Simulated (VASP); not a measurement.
# SiGe (P6_3mc) in VASP: further runs

SiGe is run at these levels: LDA; tasks: relaxation of the atoms.

Everything below comes from runs of VASP 6.6.1. Logs are shortened: lines on timing, memory, paths and dates and some standing lists are left out, and cuts for length are marked.

### Step 1. The cell of the first run

It takes space group P6_3mc (No. 186, hexagonal). The conventional cell has a = 3.908 Å, b = 3.908 Å, c = 6.356 Å, α = 90.00°, β = 90.00°, γ = 120.00°. Si (site symmetry 3m) has 4 Ge at 2.38 to 2.39 Å within 3.1 Å. Within 3.1 Å of Ge (site symmetry 3m) lie 4 Si at 2.38 to 2.39 Å.

### Step 2. Relaxation of the atoms, LDA (strained cell)

The input, INCAR:

```
SYSTEM = SiGe
  PREC = Accurate
  ENCUT = 450
  EDIFF = 1E-7
  ISMEAR = 0
  SIGMA = 0.02
  LREAL = .False.
  LASPH = .True.
  NELM = 120
  ALGO = Normal
  ISIF = 2
  LWAVE = .False.
  LCHARG = .False.
  GGA = CA
  IBRION = 2
  NSW = 60
  EDIFFG = -0.002
  GGA_COMPAT = .False.
  NELMIN = 4
```

The input, KPOINTS:

```
Automatic mesh
0
Gamma
  9 9 6
  0 0 0
```

The input, POSCAR:

```
SiGe
1.0
    3.9082982817      0.0000000000      0.0000000000
   -1.9541491409      3.3846855975      0.0000000000
    0.0000000000      0.0000000000      6.3563056000
Si Ge
2 2
Direct
    0.3333333333      0.6666666667     -0.0000070371
    0.6666666667      0.3333333333      0.4999929629
    0.3333333333      0.6666666667      0.3740070371
    0.6666666667      0.3333333333      0.8740070371
```

Potentials or basis: VASP PAW LDA potentials, release 64 (Si, Ge_d).

The run is started by

```
$ cat potpaw_LDA.64/Si/POTCAR potpaw_LDA.64/Ge_d/POTCAR > POTCAR
$ mpirun -np 1 vasp_std > vasp.out
```

OUTCAR:

```text
SYSTEM = SiGe
   PREC = Accurate
   ENCUT = 450
   EDIFF = 1E-7
   ISMEAR = 0
   LREAL = .False.
   LASPH = .True.
   NELM = 120
   ISIF = 2
   GGA = CA
   IBRION = 2
   NSW = 60
   EDIFFG = -0.002
   NELMIN = 4

 ion  position               nearest neighbor table
   1  0.333  0.667  1.000-   3 2.38   4 2.39   4 2.39   4 2.39
   2  0.667  0.333  0.500-   4 2.38   3 2.39   3 2.39   3 2.39
   3  0.333  0.667  0.374-   1 2.38   2 2.39   2 2.39   2 2.39
   4  0.667  0.333  0.874-   2 2.38   1 2.39   1 2.39   1 2.39

  LATTYP: Found a hexagonal cell.
 ALAT       =     3.9082982817
 C/A-ratio  =     1.6263614345

  Lattice vectors:

 A1 = (   3.9082982817,   0.0000000000,   0.0000000000)
 A2 = (  -1.9541491409,   3.3846855975,   0.0000000000)
 A3 = (   0.0000000000,   0.0000000000,   6.3563056000)

Analysis of symmetry for initial positions (statically):
=====================================================================
 Subroutine PRICEL returns:
 Original cell was already a primitive cell.

 Routine SETGRP: Setting up the symmetry group for a
 hexagonal supercell.

 Subroutine GETGRP returns: Found 12 space group operations
 (whereof  6 operations were pure point group operations)
 out of a pool of 24 trial point group operations.

The static configuration has the point symmetry C_3v.
 The point group associated with its full space group is C_6v.

Analysis of symmetry for dynamics (positions and initial velocities):
=====================================================================
 Subroutine PRICEL returns:
 Original cell was already a primitive cell.

 Routine SETGRP: Setting up the symmetry group for a
 hexagonal supercell.

 Subroutine GETGRP returns: Found 12 space group operations
 (whereof  6 operations were pure point group operations)
 out of a pool of 24 trial point group operations.

The dynamic configuration has the point symmetry C_3v.
 The point group associated with its full space group is C_6v.

 Subroutine INISYM returns: Found 12 space group operations
 (whereof  6 operations are pure point group operations),
 and found     1 'primitive' translations

----------------------------------------------------------------------------------------

                                     Primitive cell

  volume of cell :      84.0835

  direct lattice vectors                    reciprocal lattice vectors
     3.908298282  0.000000000  0.000000000     0.255865834  0.147724208  0.000000000
    -1.954149141  3.384685597  0.000000000     0.000000000  0.295448416  0.000000000
     0.000000000  0.000000000  6.356305600     0.000000000  0.000000000  0.157324091

  length of vectors
     3.908298282  3.908298282  6.356305600     0.295448416  0.295448416  0.157324091

  position of ions in fractional coordinates (direct lattice)
     0.333333333  0.666666667  0.999992963
     0.666666667  0.333333333  0.499992963
     0.333333333  0.666666667  0.374007037
     0.666666667  0.333333333  0.874007037

  ion indices of the primitive-cell ions
   primitive index   ion index
                 1           1
                 2           2
                 3           3
                 4           4

----------------------------------------------------------------------------------------

 KPOINTS: Automatic mesh

Automatic generation of k-mesh.
 Grid dimensions read from file:
 generate k-points for:    9    9    6

 Generating k-lattice:

  Cartesian coordinates                     Fractional coordinates (reciprocal lattice)
     0.028429537  0.016413801  0.000000000     0.111111111  0.000000000  0.000000000
     0.000000000  0.032827602  0.000000000     0.000000000  0.111111111  0.000000000
     0.000000000  0.000000000  0.026220682     0.000000000  0.000000000  0.166666667

  Length of vectors
     0.032827602  0.032827602  0.026220682

  Shift w.r.t. Gamma in fractional coordinates (k-lattice)
     0.000000000  0.000000000  0.000000000

 Subroutine IBZKPT returns following result:
 ===========================================

 Found     48 irreducible k-points:

 Following reciprocal coordinates:
            Coordinates               Weight
  0.000000  0.000000  0.000000      1.000000
  0.111111 -0.000000  0.000000      6.000000
  0.222222 -0.000000  0.000000      6.000000
  0.333333 -0.000000  0.000000      6.000000
  0.444444 -0.000000  0.000000      6.000000
  0.111111  0.111111  0.000000      6.000000
[... 16 lines left out ...]
  0.333333  0.222222  0.166667     24.000000
  0.333333  0.333333  0.166667      4.000000
 [... further k-points ...]
   k-points           NKPTS =     48   k-points in BZ     NKDIM =     48   number of bands    NBANDS=     22
   number of dos      NEDOS =    301   number of ions     NIONS =      4
   total plane-waves  NPLWV =  37632
   dimension x,y,z NGX =    28 NGY =   28 NGZ =   48
   dimension x,y,z NGXF=    56 NGYF=   56 NGZF=   96
   ions per type =               2   2
   NGX,Y,Z   is equivalent  to a cutoff of  11.91, 11.91, 12.55 a.u.
   NGXF,Y,Z  is equivalent  to a cutoff of  23.82, 23.82, 25.11 a.u.
 SYSTEM =  SiGe
   PREC   = accura    normal or accurate (medium, high low for compatibility)
   ISTART =      0    job   : 0-new  1-cont  2-samecut
   ICHARG =      2    charge: 1-file 2-atom 10-const
   ISPIN  =      1    spin polarized calculation?
   LNONCOLLINEAR =      F non collinear calculations
   LSORBIT =      F    spin-orbit coupling
   LASPH  =      T    aspherical Exc in radial PAW
   ENCUT  =  450.0 eV  33.07 Ry    5.75 a.u.   6.76  6.76 10.99*2*pi/ulx,y,z
   NELM   =    120;   NELMIN=  4; NELMDL= -5     # of ELM steps
   EDIFF  = 0.1E-06   stopping-criterion for ELM
   LREAL  =      F    real-space projection
   EDIFFG = -.2E-02   stopping-criterion for IOM
   NSW    =     60    number of steps for IOM
   IBRION =      2    ionic relax: 0-MD 1-quasi-New 2-CG
   NFREE  =      1    steps in history (QN), initial steepest desc. (CG)
   ISIF   =      2    stress and relaxation
   ISYM   =      2    0-nonsym 1-usesym 2-fastsym
   POTIM  = 0.5000    time-step for ionic-motion
   TEBEG  =    0.0;   TEEND  =   0.0 temperature during run
   PSTRESS=    0.0 pullay stress
   NELECT =      36.0000    total number of electrons
   NUPDOWN=      -1.0000    fix difference up-down
   EMIN   =  10.00;   EMAX   =-10.00  energy-range for DOS
   EFERMI =   0.00;   METHOD = LEGACY
   ISMEAR =     0;   SIGMA  =   0.02  broadening in eV -4-tet -1-fermi 0-gaus
   EFERMI_NEDOS =   21; number of points for ismear=-14 and -15
   IALGO  =     38    algorithm
   IMIX   =      4    mixing-type and parameters
     AMIX     =   0.40;   BMIX     =  1.00
     AMIX_MAG =   1.60;   BMIX_MAG =  1.00
  volume/ion in A,a.u.               =      21.02       141.86
  Fermi-wavevector in a.u.,A,eV,Ry     =   1.233878  2.331690 20.714242  1.522454
  Thomas-Fermi vector in A             =   2.368590
   LORBIT       =      0    0 simple, 1 ext, 2 COOP (PROOUT), +10 PAW based schemes
   GGA     = CA    functional components
   LHFCALC =     F    Hartree Fock is set to
   AEXX    =    0.0000 exact exchange contribution
   IVDW    =     0    specifies the selected vdW correction
   LEPSILON=     F    determine dielectric tensor
   LRPA    =     F    only Hartree local field effects (RPA)
 conjugate gradient relaxation of ions
 non-spin polarized calculation
 Gauss-broadening in eV      SIGMA  =   0.02
  energy-cutoff  :      450.00
  volume of cell :       84.08
 maximum number of plane-waves:      1846
 NGX is ok and might be reduce to    28

--------------------------------------- Ionic step        1  -------------------------------------------

 number of electron      35.9999986 magnetization

 Free energy of the ion-electron system (eV)
  ---------------------------------------------------
  ext. energy  EPLUGINS =         0.00000000
  ---------------------------------------------------
  free energy    TOTEN  =       -22.20321029 eV

  energy without entropy =      -22.20321029  energy(sigma->0) =      -22.20321029

------------------------ aborting loop because EDIFF is reached ----------------------------------------

  FORCE on cell =-STRESS in cart. coord.  units (eV):
  Direction    XX          YY          ZZ          XY          YZ          ZX
  --------------------------------------------------------------------------------------
  -------------------------------------------------------------------------------------
  Total       -1.1849296     -1.1849296      0.5784504      0.0000000      0.0000000      0.0000000
  in kB      -22.5783568    -22.5783568     11.0221393      0.0000000      0.0000000      0.0000000
  external PRESSURE =     -11.3781914 kB  Pullay stress =       0.0000000 kB
[... 61 lines left out ...]
  energy  without entropy=      -22.2053345149  energy(sigma->0) =      -22.20533451

--------------------------------------- Ionic step        3  -------------------------------------------

 number of electron      35.9999985 magnetization

 Free energy of the ion-electron system (eV)
  ---------------------------------------------------
  ext. energy  EPLUGINS =         0.00000000
  ---------------------------------------------------
  free energy    TOTEN  =       -22.20543310 eV

  energy without entropy =      -22.20543310  energy(sigma->0) =      -22.20543310

 E-fermi :   5.6550     XC(G=0): -10.0284

 val. band max:        5.5398379883   @ k =   0.0000   0.0000   0.0000
 cond. band min:       5.7819414392   @ k =   0.0000   0.0000   0.0000
 fundamental gap:      0.2421034509
 Fermi energy:         5.6549707762

 k-point     1 :       0.0000    0.0000    0.0000
  band No.  band energies     occupation
      1     -19.1303      2.00000
      2     -19.1300      2.00000
      3     -19.1270      2.00000
      4     -19.1270      2.00000
      5     -19.1242      2.00000
      6     -19.1242      2.00000
[... 574 lines left out ...]
      6     -19.1197      2.00000
[... 14 lines left out ...]
     21       9.2474      0.00000
     22      10.9824      0.00000

 [... further k-points ...]

------------------------ aborting loop because EDIFF is reached ----------------------------------------

  FORCE on cell =-STRESS in cart. coord.  units (eV):
  Direction    XX          YY          ZZ          XY          YZ          ZX
  --------------------------------------------------------------------------------------
  -------------------------------------------------------------------------------------
  Total       -1.0537564     -1.0537564      0.2924063      0.0000000      0.0000000      0.0000000
  in kB      -20.0789039    -20.0789039      5.5716852      0.0000000      0.0000000      0.0000000
  external PRESSURE =     -11.5287076 kB  Pullay stress =       0.0000000 kB
[... 19 lines left out ...]
  FREE ENERGIE OF THE ION-ELECTRON SYSTEM (eV)
  ---------------------------------------------------
  free  energy   TOTEN  =       -22.2054330957 eV

  energy  without entropy=      -22.2054330957  energy(sigma->0) =      -22.20543310

 reached required accuracy - stopping structural energy minimisation
```

Run time: 3.1 min. Hardware: 1 thread of Intel Xeon 8259CL, shared host; peak memory 0.2 GiB.

What came out:

| Quantity | Value |
| --- | --- |
| Free energy | -22.2054 eV |
| Energy gained by relaxing | 0.6 meV/atom |
| Ionic steps | 3 |
| Pressure after relaxing | -1.2 GPa |
| Band gap on the k mesh | 0.24 eV |

Stress tensor (GPa, compression positive):
```
-2.01  0.00  0.00
 0.00 -2.01  0.00
 0.00  0.00  0.56
```

Step by step:
| step | energy change (eV) | largest force (eV/Å) | pressure (GPa) |
| --- | --- | --- | --- |
| 1 | 0.0000 | 0.1676 | -1.14 |
| 2 | -0.0021 | 0.0349 | -1.16 |
| 3 | -0.0022 | 0.0002 | -1.15 |

Final structure:
```
Si Ge
1.0
     3.90830    0.00000    0.00000
    -1.95415    3.38469    0.00000
     0.00000    0.00000    6.35631
Si Ge
2 2
Cartesian
  0.0000 2.2565 6.3496
  1.9541 1.1282 3.1714
  0.0000 2.2565 2.3840
  1.9541 1.1282 5.5621
```

Levels at points of the mesh, in eV from the valence-band top:
```csv
k point,band 16,band 17,band 18,band 19,band 20,band 21
"(0.00, 0.00, 0.00)",-0.20,0.00,0.00,0.24,1.61,2.00
"(0.00, 0.00, 0.50)",-1.01,-1.01,-1.01,1.08,1.08,3.07
```

Caveat: the cell differs from its parent crystal (strained cell); semilocal functionals underestimate gaps, and a narrow one can read as zero. A k mesh can miss the band edges.

### Step 3. Relaxation of the atoms, LDA (strained cell)

The input, INCAR:

```
SYSTEM = SiGe
ALGO = Normal
EDIFF = 1E-7
EDIFFG = -0.002
ENCUT = 450
GGA = CA
GGA_COMPAT = .False.
IBRION = 2
ISIF = 2
ISMEAR = 0
LASPH = .True.
LCHARG = .False.
LREAL = .False.
LWAVE = .False.
NELM = 120
NELMIN = 4
NSW = 60
PREC = Accurate
SIGMA = 0.02
```

The input, KPOINTS:

```
k-points
0
Gamma
  9 9 6
  0 0 0
```

The input, POSCAR:

```
SiGe
1.0
    3.9082982817      0.0000000000      0.0000000000
   -1.9541491409      3.3846855975      0.0000000000
    0.0000000000      0.0000000000      6.3763015629
Si Ge
2 2
Direct
    0.3333333333      0.6666666667     -0.0007951572
    0.6666666667      0.3333333333      0.4992048428
    0.3333333333      0.6666666667      0.3747951572
    0.6666666667      0.3333333333      0.8747951572
```

Potentials or basis: VASP PAW LDA potentials, release 64 (Si, Ge_d).

The run is started by

```
$ cat potpaw_LDA.64/Si/POTCAR potpaw_LDA.64/Ge_d/POTCAR > POTCAR
$ mpirun -np 1 vasp_std > vasp.out
```

Run time: 2.3 min. Hardware: 1 thread of Intel Xeon 8259CL, shared host; peak memory 0.2 GiB.

Results (log left out):

- Free energy: -22.2062 eV
- Energy gained by relaxing: 0.0 meV/atom
- Ionic steps: 2
- Pressure after relaxing: -1.4 GPa
- Band gap on the k mesh: 0.27 eV

Stress tensor (GPa, compression positive):
```
-2.09  0.00  0.00
 0.00 -2.09  0.00
 0.00  0.00 -0.06
```

Final structure:
```cif
data_structure
_symmetry_space_group_name_H-M 'P 1'
_symmetry_Int_Tables_number 1
_cell_length_a 3.9083
_cell_length_b 3.9083
_cell_length_c 6.3763
_cell_angle_alpha 90.000
_cell_angle_beta 90.000
_cell_angle_gamma 120.000
_cell_volume 84.35
loop_
_atom_site_label
_atom_site_type_symbol
_atom_site_fract_x
_atom_site_fract_y
_atom_site_fract_z
_atom_site_occupancy
Si1 Si 0.33333 0.66667 0.99914 1
Si2 Si 0.66667 0.33333 0.49914 1
Ge1 Ge 0.33333 0.66667 0.37486 1
Ge2 Ge 0.66667 0.33333 0.87486 1
```

Levels at points of the mesh, in eV from the valence-band top:
```tsv
k point	band 14	band 15	band 16	band 17	band 18	band 19	band 20	band 21	band 22
(0.00, 0.00, 0.00)	-1.63	-1.63	-0.22	0.00	0.00	0.27	1.55	2.01	2.01
(0.00, 0.00, 0.50)	-4.49	-1.00	-1.00	-1.00	-1.00	1.10	1.10	3.07	3.07
```

Caveat: the cell differs from its parent crystal (strained cell); semilocal functionals underestimate gaps, and a narrow one can read as zero.
